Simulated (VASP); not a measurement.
# CuGe4 in VASP: further runs, part 2 of 2

VASP 6.6.1.

### Step 5. Single point, PBE+D3(BJ)

INCAR

```
SYSTEM = CuGe4
PREC = Accurate
ENCUT = 520
EDIFF = 1E-6
ISMEAR = 0
SIGMA = 0.1
LREAL = .False.
LASPH = .True.
NELM = 100
ALGO = Normal
ISIF = 2
LWAVE = .False.
LCHARG = .True.
LDIPOL = .True.
IDIPOL = 3
DIPOL = 0.5 0.5 0.328
GGA = PE
IVDW = 12
LELF = .True.
LVHAR = .True.
LVACPOTAV = .True.
NBANDS = 42
```

KPOINTS

```
Automatic mesh
0
Gamma
  9 9 1
  0 0 0
```

POSCAR

```
CuGe4
1.0
    4.0303587933      0.0000000000      0.0000000000
   -2.0151793967      3.4903931014      0.0000000000
    0.0000000000      0.0000000000     21.5984134729
Ge Cu
4 1
Direct
    0.3333333333      0.6666666667      0.1851987881
    0.0000000000      0.0000000000      0.2232892499
    0.0000000000      0.0000000000      0.3443139757
    0.6666666667      0.3333333333      0.3795840599
    0.8888888889      0.4444444444      0.5092232115
```

Potentials or basis: VASP PAW PBE potentials, release 64 (Ge_d, Cu).

Launch:

```bash
$ cat potpaw_PBE.64/Ge_d/POTCAR potpaw_PBE.64/Cu/POTCAR > POTCAR
$ mpirun -np 1 vasp_std > vasp.out
```

OUTCAR:

```text
SYSTEM = CuGe4
   PREC = Accurate
   ENCUT = 520
   EDIFF = 1E-6
   ISMEAR = 0
   LREAL = .False.
   LASPH = .True.
   NELM = 100
   ISIF = 2
   GGA = PE
   IVDW = 12
 IVDW          = 12

 ion  position               nearest neighbor table
   1  0.333  0.667  0.185-   2 2.47   2 2.47   2 2.47
   2  0.000  0.000  0.223-   1 2.47   1 2.47   1 2.47   3 2.61
   3  0.000  0.000  0.344-   4 2.45   4 2.45   4 2.45   2 2.61
   4  0.667  0.333  0.380-   3 2.45   3 2.45   3 2.45
   5  0.889  0.444  0.509-

  LATTYP: Found a hexagonal cell.
 ALAT       =     4.0303587933
 C/A-ratio  =     5.3589307009

  Lattice vectors:

 A1 = (   4.0303587933,   0.0000000000,   0.0000000000)
 A2 = (  -2.0151793967,   3.4903931014,   0.0000000000)
 A3 = (   0.0000000000,   0.0000000000,  21.5984134729)

Analysis of symmetry for initial positions (statically):
=====================================================================
 Subroutine PRICEL returns:
 Original cell was already a primitive cell.

 Routine SETGRP: Setting up the symmetry group for a
 hexagonal supercell.

 Subroutine GETGRP returns: Found  2 space group operations
 (whereof  2 operations were pure point group operations)
 out of a pool of 24 trial point group operations.

The static configuration has the point symmetry C_1h.

Analysis of symmetry for dynamics (positions and initial velocities):
=====================================================================
 Subroutine PRICEL returns:
 Original cell was already a primitive cell.

 Routine SETGRP: Setting up the symmetry group for a
 hexagonal supercell.

 Subroutine GETGRP returns: Found  2 space group operations
 (whereof  2 operations were pure point group operations)
 out of a pool of 24 trial point group operations.

The dynamic configuration has the point symmetry C_1h.

 Subroutine INISYM returns: Found  2 space group operations
 (whereof  2 operations are pure point group operations),
 and found     1 'primitive' translations

[... 125 lines left out ...]
   LHFCALC =     F    Hartree Fock is set to
   AEXX    =    0.0000 exact exchange contribution
   IVDW    =    12    specifies the selected vdW correction
   LEPSILON=     F    determine dielectric tensor
   LRPA    =     F    only Hartree local field effects (RPA)
 non-spin polarized calculation
 Gauss-broadening in eV      SIGMA  =   0.10
  energy-cutoff  :      520.00
  volume of cell :      303.84
 maximum number of plane-waves:      8229
 NGX is ok and might be reduce to    30

 dipolmoment           0.000000      0.000000      0.130016 electrons x Angstroem

 number of electron      67.0000014 magnetization

 dipolmoment           0.000000      0.000000     -0.020471 electrons x Angstroem

 Free energy of the ion-electron system (eV)
  ---------------------------------------------------
  ext. energy  EPLUGINS =         0.00000000
  ---------------------------------------------------
  free energy    TOTEN  =       -18.24099815 eV

  energy without entropy =      -18.21306143  energy(sigma->0) =      -18.22702979

 E-fermi :  -1.3243     XC(G=0):  -4.5654

 val. band max:       -1.3291643606   @ k =  -0.4444   0.3333   0.0000
 cond. band min:      -1.3194897378   @ k =  -0.2222  -0.4444   0.0000
 fundamental gap:      0.0096746228
 Fermi energy:        -1.3242970646

 k-point     1 :       0.0000    0.0000    0.0000
  band No.  band energies     occupation
      1     -25.7364      2.00000
      2     -25.7360      2.00000
      3     -25.7144      2.00000
      4     -25.6819      2.00000
      5     -25.6795      2.00000
      6     -25.6586      2.00000
[... 1069 lines left out ...]
     41       3.5152      0.00000
     42       4.4147      0.00000

 [... further k-points ...]

------------------------ aborting loop because EDIFF is reached ----------------------------------------

 Edisp (eV)   -1.14565

 E8    (eV) :    -0.5280

  FORCE on cell =-STRESS in cart. coord.  units (eV):
  Direction    XX          YY          ZZ          XY          YZ          ZX
  --------------------------------------------------------------------------------------
  -------------------------------------------------------------------------------------
  Total      -1.17013    -0.99439    -2.86015    -0.15220    -0.27439    -0.47526
  in kB      -6.17028    -5.24357   -15.08200    -0.80255    -1.44690    -2.50610
  external pressure =       -8.83 kB  Pullay stress =        0.00 kB

 VOLUME and BASIS-vectors are now :
 -----------------------------------------------------------------------------
  energy-cutoff  :      520.00
  volume of cell :      303.84
      direct lattice vectors                 reciprocal lattice vectors
     4.030358793  0.000000000  0.000000000     0.248116868  0.143250340  0.000000000
    -2.015179397  3.490393101  0.000000000     0.000000000  0.286500681  0.000000000
     0.000000000  0.000000000 21.598413473     0.000000000  0.000000000  0.046299697

 POSITION                                       TOTAL-FORCE (eV/Angst)
 -----------------------------------------------------------------------------------
     -0.00000      2.32693      4.00000        -0.043010     -0.024832      0.153449
      0.00000      0.00000      4.82269         0.042902      0.024769      0.054571
      0.00000      0.00000      7.43664        -0.020016     -0.011557     -0.296800
      2.01518      1.16346      8.19841         0.208027      0.120105      0.880018
      2.68691      1.55129     10.99841        -0.187903     -0.108486     -0.791238
 -----------------------------------------------------------------------------------
    total drift:                                0.000037      0.000019      0.001001

  FREE ENERGIE OF THE ION-ELECTRON SYSTEM (eV)
  ---------------------------------------------------
  free  energy   TOTEN  =       -19.3866509015 eV

  energy  without entropy=      -19.3587141848  energy(sigma->0) =      -19.37268254

 vacuum level on the upper side and lower side of the slab         3.018         3.282
```

OSZICAR:

```text
N       E                     dE             d eps       ncg     rms          rms(c)
DAV:   1     0.614238330629E+03    0.61424E+03   -0.33670E+04  2520   0.264E+03
DAV:   2     0.870465879969E+02   -0.52719E+03   -0.51295E+03  2244   0.710E+02
DAV:   3    -0.128227727472E+02   -0.99869E+02   -0.98104E+02  2880   0.209E+02
[... 19 lines left out ...]
DAV:  23    -0.182409854335E+02   -0.23754E-04   -0.32545E-06  1828   0.242E-02    0.300E-03
DAV:  24    -0.182409916897E+02   -0.62563E-05   -0.10891E-06  1616   0.179E-02    0.902E-04
DAV:  25    -0.182409957439E+02   -0.40542E-05   -0.40950E-07  1524   0.108E-02    0.430E-04
DAV:  26    -0.182409973055E+02   -0.15617E-05   -0.24790E-07  1582   0.502E-03    0.369E-04
DAV:  27    -0.182409981515E+02   -0.84594E-06   -0.95540E-08  1536   0.497E-03
   1 F= -.19386651E+02 E0= -.19372683E+02  d E =-.279367E-01
```

Run time: 6.5 min. Hardware: 1 thread of Intel Xeon 6975P-C (Granite Rapids), shared host; peak memory 0.55 GiB.

What came out:

```yaml
Free_energy: -19.3867 eV
Largest_force: 0.912 eV/Å
Band_gap_on_the_k_mesh: zero (an odd number of electrons rules out a gap without spin polarisation)
Dispersion_energy_per_atom: -0.229 eV
```

Forces on the atoms (eV/Å):
```
Ge  -0.043 -0.025  0.153
Ge   0.043  0.025  0.055
Ge  -0.020 -0.012 -0.297
Ge   0.208  0.120  0.880
Cu  -0.188 -0.108 -0.791
```

Caveat: an odd number of electrons without spin polarisation forces a metal; a magnetic or distorted state may lie lower.

### Step 6. Overview

| cell | gap on the mesh (eV) | largest force (eV/Å) |
| --- | --- | --- |
| as given, atomic positions A | none | 0.79 |
| as given, atomic positions B | none | 0.82 |
| as given, atomic positions C | none | 0.90 |
| as given, atomic positions D | none | 0.91 |

Alike in all rows: task single point; level PBE+D3(BJ); potentials or basis VASP PAW PBE potentials, release 64 (Ge_d, Cu); no spin polarisation; k mesh 9 × 9 × 1; cutoff (eV) 520; smearing gaussian 0.1 eV.

Caveats: an odd number of electrons without spin polarisation forces a metal; a magnetic or distorted state may lie lower.

Total energies depend on the potentials used, so only differences within one code and one set of settings carry meaning.

The gap in the log of VASP goes by the Fermi energy; the results here count the filled bands.